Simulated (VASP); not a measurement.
# CoSi2 (Fm-3m) in VASP: notebook

CoSi2 is run at these levels: r2SCAN; tasks: single point.

Everything below comes from runs of VASP 6.6.1. Logs are shortened: lines on timing, memory, paths and dates and some standing lists are left out, and cuts for length are marked.

### Step 1. The cell of the first run

The structure is cubic, space group Fm-3m (No. 225). The conventional cell has a = 5.315 Å, b = 5.315 Å, c = 5.315 Å, α = 90.00°, β = 90.00°, γ = 90.00°. Within 3.0 Å of Co (site symmetry m-3m) lie 8 Si at 2.30 Å. Si (site symmetry -43m) has 4 Co at 2.30 Å and 6 Si at 2.66 Å within 3.0 Å.

### Step 2. Single point, r2SCAN

Contents of POSCAR:

```
CoSi2
1.0
    0.0000000000      2.6573711548      2.6573711548
    2.6573711548      0.0000000000      2.6573711548
    2.6573711548      2.6573711548      0.0000000000
Co Si
1 2
Direct
    0.0000000000      0.0000000000      0.0000000000
    0.2500000000      0.2500000000      0.2500000000
    0.7500000000      0.7500000000      0.7500000000
```

Contents of INCAR.step1:

```
ALGO     = Normal         # electronic algorithm
EDIFF    = 1E-4           # SCF threshold, eV
ENCUT    = 520            # plane-wave cutoff, eV
GGA      = PE             # functional
ISMEAR   = 0              # smearing method
LASPH    = True           # aspherical terms in the spheres
LCHARG   = False          # write CHGCAR
LREAL    = False          # projectors in reciprocal space
LWAVE    = True           # write WAVECAR
NBANDS   = 16             # bands
NELM     = 60             # most SCF steps
PREC     = Accurate       # precision mode
SIGMA    = 0.05           # smearing width, eV
```

Contents of INCAR.step2:

```
ALGO     = Normal         # electronic algorithm
EDIFF    = 1E-6           # SCF threshold, eV
ENCUT    = 520            # plane-wave cutoff, eV
ISIF     = 2              # what is computed and relaxed
ISMEAR   = 0              # smearing method
ISTART   = 1            
LASPH    = True           # aspherical terms in the spheres
LCHARG   = True           # write CHGCAR
LELF     = True           # ELF
LMIXTAU  = True         
LREAL    = False          # projectors in reciprocal space
LVHAR    = True         
LWAVE    = False          # write WAVECAR
METAGGA  = R2SCAN         # meta-GGA
NBANDS   = 16             # bands
NELM     = 60             # most SCF steps
PREC     = Accurate       # precision mode
SIGMA    = 0.05           # smearing width, eV
```

Contents of KPOINTS:

```
k-points
0
Gamma
  12 12 12
```

Potentials or basis: VASP PAW PBE potentials, release 64 (Co, Si).

Command:

```console
> cat potpaw_PBE.64/Co/POTCAR potpaw_PBE.64/Si/POTCAR > POTCAR
> cp INCAR.step1 INCAR
> mpirun -np 1 vasp_std > vasp.out
> cp INCAR.step2 INCAR
> mpirun -np 1 vasp_std > vasp.out
```

OUTCAR:

```text
EDIFF = 1E-6
   ENCUT = 520
   ISIF = 2
   ISMEAR = 0
   ISTART = 1
   LASPH = True
   LREAL = False
   METAGGA = R2SCAN
   NELM = 60
   PREC = Accurate

 ion  position               nearest neighbor table
   1  0.000  0.000  0.000-   3 2.30   3 2.30   3 2.30   2 2.30   3 2.30   2 2.30   2 2.30   2 2.30

   2  0.250  0.250  0.250-   1 2.30   1 2.30   1 2.30   1 2.30   3 2.66   3 2.66   3 2.66   3 2.66
                             3 2.66   3 2.66
   3  0.750  0.750  0.750-   1 2.30   1 2.30   1 2.30   1 2.30   2 2.66   2 2.66   2 2.66   2 2.66
                             2 2.66   2 2.66

  LATTYP: Found a face centered cubic cell.
 ALAT       =     5.3147423096

  Lattice vectors:

 A1 = (   0.0000000000,   2.6573711548,   2.6573711548)
 A2 = (   2.6573711548,   0.0000000000,   2.6573711548)
 A3 = (   2.6573711548,   2.6573711548,   0.0000000000)

Analysis of symmetry for initial positions (statically):
=====================================================================
 Subroutine PRICEL returns:
 Original cell was already a primitive cell.

 Routine SETGRP: Setting up the symmetry group for a
 face centered cubic supercell.

 Subroutine GETGRP returns: Found 48 space group operations
 (whereof 48 operations were pure point group operations)
 out of a pool of 48 trial point group operations.

The static configuration has the point symmetry O_h .

Analysis of symmetry for dynamics (positions and initial velocities):
=====================================================================
 Subroutine PRICEL returns:
 Original cell was already a primitive cell.

 Routine SETGRP: Setting up the symmetry group for a
 face centered cubic supercell.

 Subroutine GETGRP returns: Found 48 space group operations
 (whereof 48 operations were pure point group operations)
 out of a pool of 48 trial point group operations.

The dynamic configuration has the point symmetry O_h .

 Subroutine INISYM returns: Found 48 space group operations
 (whereof 48 operations are pure point group operations),
 and found     1 'primitive' translations

----------------------------------------------------------------------------------------

                                     Primitive cell

  volume of cell :      37.5307

  direct lattice vectors                    reciprocal lattice vectors
     0.000000000  2.657371155  2.657371155    -0.188155877  0.188155877  0.188155877
     2.657371155  0.000000000  2.657371155     0.188155877 -0.188155877  0.188155877
     2.657371155  2.657371155  0.000000000     0.188155877  0.188155877 -0.188155877

  length of vectors
     3.758090327  3.758090327  3.758090327     0.325895539  0.325895539  0.325895539

  position of ions in fractional coordinates (direct lattice)
     0.000000000  0.000000000  0.000000000
     0.250000000  0.250000000  0.250000000
     0.750000000  0.750000000  0.750000000

  ion indices of the primitive-cell ions
   primitive index   ion index
                 1           1
                 2           2
                 3           3

----------------------------------------------------------------------------------------

 KPOINTS: k-points

Automatic generation of k-mesh.
 Grid dimensions read from file:
 generate k-points for:   12   12   12

 Generating k-lattice:

  Cartesian coordinates                     Fractional coordinates (reciprocal lattice)
    -0.015679656  0.015679656  0.015679656     0.083333333  0.000000000  0.000000000
     0.015679656 -0.015679656  0.015679656     0.000000000  0.083333333  0.000000000
     0.015679656  0.015679656 -0.015679656     0.000000000  0.000000000  0.083333333

  Length of vectors
     0.027157962  0.027157962  0.027157962

  Shift w.r.t. Gamma in fractional coordinates (k-lattice)
     0.000000000  0.000000000  0.000000000

 Subroutine IBZKPT returns following result:
 ===========================================

 Found     72 irreducible k-points:

 Following reciprocal coordinates:
            Coordinates               Weight
  0.000000  0.000000  0.000000      1.000000
  0.083333  0.000000  0.000000      8.000000
  0.166667  0.000000  0.000000      8.000000
  0.250000  0.000000  0.000000      8.000000
  0.333333  0.000000  0.000000      8.000000
  0.416667  0.000000  0.000000      8.000000
[... 16 lines left out ...]
  0.500000  0.166667  0.000000     24.000000
 -0.416667  0.166667  0.000000     24.000000
 [... further k-points ...]
   k-points           NKPTS =     72   k-points in BZ     NKDIM =     72   number of bands    NBANDS=     16
   number of dos      NEDOS =    301   number of ions     NIONS =      3
   total plane-waves  NPLWV =  21952
   dimension x,y,z NGX =    28 NGY =   28 NGZ =   28
   dimension x,y,z NGXF=    56 NGYF=   56 NGZF=   56
   ions per type =               1   2
   NGX,Y,Z   is equivalent  to a cutoff of  12.39, 12.39, 12.39 a.u.
   NGXF,Y,Z  is equivalent  to a cutoff of  24.77, 24.77, 24.77 a.u.
 SYSTEM =  unknown system
   PREC   = accura    normal or accurate (medium, high low for compatibility)
   ISTART =      1    job   : 0-new  1-cont  2-samecut
   ICHARG =      0    charge: 1-file 2-atom 10-const
   ISPIN  =      1    spin polarized calculation?
   LNONCOLLINEAR =      F non collinear calculations
   LSORBIT =      F    spin-orbit coupling
   LASPH  =      T    aspherical Exc in radial PAW
   ENCUT  =  520.0 eV  38.22 Ry    6.18 a.u.   6.99  6.99  6.99*2*pi/ulx,y,z
   NELM   =     60;   NELMIN=  2; NELMDL=  0     # of ELM steps
   EDIFF  = 0.1E-05   stopping-criterion for ELM
   LREAL  =      F    real-space projection
   EDIFFG = 0.1E-04   stopping-criterion for IOM
   NSW    =      0    number of steps for IOM
   IBRION =     -1    ionic relax: 0-MD 1-quasi-New 2-CG
   NFREE  =      0    steps in history (QN), initial steepest desc. (CG)
   ISIF   =      2    stress and relaxation
   ISYM   =      2    0-nonsym 1-usesym 2-fastsym
   POTIM  = 0.5000    time-step for ionic-motion
   TEBEG  =    0.0;   TEEND  =   0.0 temperature during run
   PSTRESS=    0.0 pullay stress
   NELECT =      17.0000    total number of electrons
   NUPDOWN=      -1.0000    fix difference up-down
   EMIN   =  10.00;   EMAX   =-10.00  energy-range for DOS
   EFERMI =   0.00;   METHOD = LEGACY
   ISMEAR =     0;   SIGMA  =   0.05  broadening in eV -4-tet -1-fermi 0-gaus
   EFERMI_NEDOS =   21; number of points for ismear=-14 and -15
   IALGO  =     38    algorithm
   IMIX   =      4    mixing-type and parameters
     AMIX     =   0.40;   BMIX     =  1.00
     AMIX_MAG =   1.60;   BMIX_MAG =  1.00
  volume/ion in A,a.u.               =      12.51        84.42
  Fermi-wavevector in a.u.,A,eV,Ry     =   1.257271  2.375898 21.507145  1.580731
  Thomas-Fermi vector in A             =   2.390938
   LORBIT       =      0    0 simple, 1 ext, 2 COOP (PROOUT), +10 PAW based schemes
   METAGGA = R2SCAN    functional components
   LHFCALC =     F    Hartree Fock is set to
   AEXX    =    0.0000 exact exchange contribution
   IVDW    =     0    specifies the selected vdW correction
   LEPSILON=     F    determine dielectric tensor
   LRPA    =     F    only Hartree local field effects (RPA)
 non-spin polarized calculation
 Gauss-broadening in eV      SIGMA  =   0.05
  energy-cutoff  :      520.00
  volume of cell :       37.53
 maximum number of plane-waves:      1036
   NGX = 13   NGY = 13   NGZ = 13

 number of electron      17.0000004 magnetization

 Free energy of the ion-electron system (eV)
  ---------------------------------------------------
  ext. energy  EPLUGINS =         0.00000000
  ---------------------------------------------------
  free energy    TOTEN  =       -32.00909403 eV

  energy without entropy =      -32.00743029  energy(sigma->0) =      -32.00826216

 E-fermi :  10.2896     XC(G=0): -12.6587

 val. band max:       10.2828625203   @ k =   0.2500   0.1667   0.0833
 cond. band min:      10.3050835803   @ k =   0.4167   0.0833   0.0000
 fundamental gap:      0.0222210600
 Fermi energy:        10.2895733956

 k-point     1 :       0.0000    0.0000    0.0000
  band No.  band energies     occupation
      1      -3.6595      2.00000
      2       5.9476      2.00000
      3       5.9476      2.00000
      4       5.9476      2.00000
      5       8.2203      2.00000
      6       8.2203      2.00000
[... 8 lines left out ...]
     15      16.5686      0.00000
     16      16.5686      0.00000

 k-point     2 :       0.0833    0.0000    0.0000
  band No.  band energies     occupation
      1      -3.5464      2.00000
      2       5.6890      2.00000
      3       5.9883      2.00000
      4       5.9883      2.00000
      5       8.1871      2.00000
      6       8.1871      2.00000
[... 8 lines left out ...]
     15      16.1484      0.00000
     16      16.3766      0.00000

 k-point     3 :       0.1667    0.0000    0.0000
  band No.  band energies     occupation
      1      -3.2090      2.00000
      2       4.9810      2.00000
      3       6.1001      2.00000
      4       6.1001      2.00000
      5       8.1152      2.00000
      6       8.1152      2.00000
[... 8 lines left out ...]
     15      16.2827      0.00000
     16      17.1446      0.00000

 k-point     4 :       0.2500    0.0000    0.0000
  band No.  band energies     occupation
      1      -2.6543      2.00000
      2       3.9524      2.00000
      3       6.2488      2.00000
      4       6.2488      2.00000
      5       8.0774      2.00000
      6       8.0774      2.00000
[... 8 lines left out ...]
     15      17.4345      0.00000
     16      18.4946      0.00000
[... 324 lines left out ...]
 k-point    22 :       0.4167    0.1667    0.0000
  band No.  band energies     occupation
      1      -1.2190      2.00000
      2       2.5561      2.00000
      3       6.0614      2.00000
      4       6.2797      2.00000
      5       6.9764      2.00000
      6       8.3616      2.00000
[... 8 lines left out ...]
     15      21.6025      0.00000
     16      22.1572      0.00000

 k-point    23 :       0.5000    0.1667    0.0000
  band No.  band energies     occupation
      1      -0.2503      2.00000
      2       1.3698      2.00000
      3       5.7973      2.00000
      4       6.4447      2.00000
      5       7.0320      2.00000
      6       8.3462      2.00000
[... 8 lines left out ...]
     15      21.6812      0.00000
     16      22.4443      0.00000

 k-point    24 :      -0.4167    0.1667    0.0000
  band No.  band energies     occupation
      1       0.0794      2.00000
      2       0.9984      2.00000
      3       5.5467      2.00000
      4       6.6246      2.00000
      5       7.2442      2.00000
      6       8.0989      2.00000
[... 8 lines left out ...]
     15      20.1822      0.00000
     16      20.7911      0.00000

 [... further k-points ...]

------------------------ aborting loop because EDIFF is reached ----------------------------------------

  FORCE on cell =-STRESS in cart. coord.  units (eV):
  Direction    XX          YY          ZZ          XY          YZ          ZX
  --------------------------------------------------------------------------------------
  -------------------------------------------------------------------------------------
  Total       -0.0200393     -0.0200393     -0.0200393     -0.0000000      0.0000000      0.0000000
  in kB       -0.8554733     -0.8554733     -0.8554733     -0.0000000      0.0000000      0.0000000
  external PRESSURE =      -0.8554733 kB  Pullay stress =       0.0000000 kB

 VOLUME and BASIS-vectors are now :
 -----------------------------------------------------------------------------
  energy-cutoff  :      520.00
  volume of cell :       37.53
      direct lattice vectors                 reciprocal lattice vectors
     0.000000000  2.657371155  2.657371155    -0.188155877  0.188155877  0.188155877
     2.657371155  0.000000000  2.657371155     0.188155877 -0.188155877  0.188155877
     2.657371155  2.657371155  0.000000000     0.188155877  0.188155877 -0.188155877

 POSITION                                       TOTAL-FORCE (eV/Angst)
 -----------------------------------------------------------------------------------
      0.00000      0.00000      0.00000        -0.000000     -0.000000     -0.000000
      1.32869      1.32869      1.32869         0.000000      0.000000      0.000000
      3.98606      3.98606      3.98606        -0.000000     -0.000000     -0.000000
 -----------------------------------------------------------------------------------
    total drift:                               -0.000000     -0.000000      0.000000

  FREE ENERGIE OF THE ION-ELECTRON SYSTEM (eV)
  ---------------------------------------------------
  free  energy   TOTEN  =       -32.0090940343 eV

  energy  without entropy=      -32.0074302901  energy(sigma->0) =      -32.00826216
```

Wall time 1.7 min (1 thread of AMD EPYC 9R45 (Zen 5), shared host); peak memory 0.16 GiB.

What came out:

```
Free energy            : -32.0091 eV
Pressure               : -0.1 GPa
Band gap on the k mesh : zero (an odd number of electrons rules out a gap without spin polarisation)
```

Levels at points of the mesh, in eV from the Fermi level:
| k point | band 5 | band 6 | band 7 | band 8 | band 9 | band 10 | band 11 | band 12 | band 13 | band 14 |
| --- | --- | --- | --- | --- | --- | --- | --- | --- | --- | --- |
| (0.00, 0.00, 0.00) | -2.07 | -2.07 | 1.52 | 3.63 | 3.63 | 3.63 | 3.74 | 3.74 | 3.74 | 6.28 |
| (0.50, 0.00, 0.00) | -2.24 | -1.72 | -1.72 | -0.53 | -0.53 | 3.27 | 3.71 | 3.71 | 5.01 | 11.10 |
| (0.50, 0.50, 0.00) | -3.94 | -2.05 | -2.01 | -2.01 | -1.44 | 1.92 | 3.21 | 9.03 | 10.57 | 10.57 |

Caveat: the PAW data sets were made with another functional, which shifts forces and pressure a little; an odd number of electrons without spin polarisation forces a metal; a magnetic or distorted state may lie lower.

### Step 3. Single point, r2SCAN (12.01 Å³/atom)

This run uses another cell than the first one, of 12.01 Å³/atom.

Contents of POSCAR:

```
CoSi2
1.0
    0.0000000000      2.6214563312      2.6214563312
    2.6214563312      0.0000000000      2.6214563312
    2.6214563312      2.6214563312      0.0000000000
Co Si
1 2
Direct
    0.0000000000      0.0000000000      0.0000000000
    0.2500000000      0.2500000000      0.2500000000
    0.7500000000      0.7500000000      0.7500000000
```

Contents of INCAR.step1:

```
SYSTEM = CoSi2
PREC = Accurate
ENCUT = 520
ISMEAR = 0
SIGMA = 0.05
LREAL = .FALSE.
LASPH = .TRUE.
NELM = 100
NBANDS = 16
GGA = PE
ALGO = Normal
EDIFF = 1E-4
LWAVE = .TRUE.
LCHARG = .FALSE.
```

Contents of INCAR.step2:

```
SYSTEM = CoSi2
PREC = Accurate
ENCUT = 520
EDIFF = 1E-7
ISMEAR = 0
SIGMA = 0.05
LREAL = .FALSE.
LASPH = .TRUE.
NELM = 100
ALGO = Normal
ISIF = 2
LWAVE = .FALSE.
LCHARG = .FALSE.
METAGGA = R2SCAN
LMIXTAU = .TRUE.
NBANDS = 16
ISTART = 1
```

Contents of KPOINTS:

```
Automatic mesh
0
G
  14 14 14
  0 0 0
```

Potentials or basis: VASP PAW PBE potentials, release 64 (Co, Si).

Command:

```console
> cat potpaw_PBE.64/Co/POTCAR potpaw_PBE.64/Si/POTCAR > POTCAR
> cp INCAR.step1 INCAR
> mpirun -np 1 vasp_std > vasp.out
> cp INCAR.step2 INCAR
> mpirun -np 1 vasp_std > vasp.out
```

Run time: 2.8 min. Hardware: 1 thread of AMD EPYC 9R45 (Zen 5), shared host; peak memory 0.18 GiB.

Results (log left out):

```yaml
Free_energy: -31.9701 eV
Pressure: 8.8 GPa
Band_gap_on_the_k_mesh: zero (an odd number of electrons rules out a gap without spin polarisation)
```

Levels at points of the mesh, in eV from the Fermi level:
```tsv
k point	band 7	band 8	band 9	band 10	band 11	band 12
(0.00, 0.00, 0.00)	1.94	3.59	3.59	3.59	3.88	3.88
(0.50, 0.00, 0.00)	-1.88	-0.59	-0.59	3.38	3.81	3.81
(0.50, 0.50, 0.00)	-2.17	-2.17	-1.57	2.07	3.20	9.03
```

Caveat: the cell stands under pressure; the PAW data sets were made with another functional, which shifts forces and pressure a little; an odd number of electrons without spin polarisation forces a metal; a magnetic or distorted state may lie lower. Spin polarisation is off, so any magnetic state and its effect on volume and gap are missing.

The gap in the log of VASP goes by the Fermi energy; the results here count the filled bands.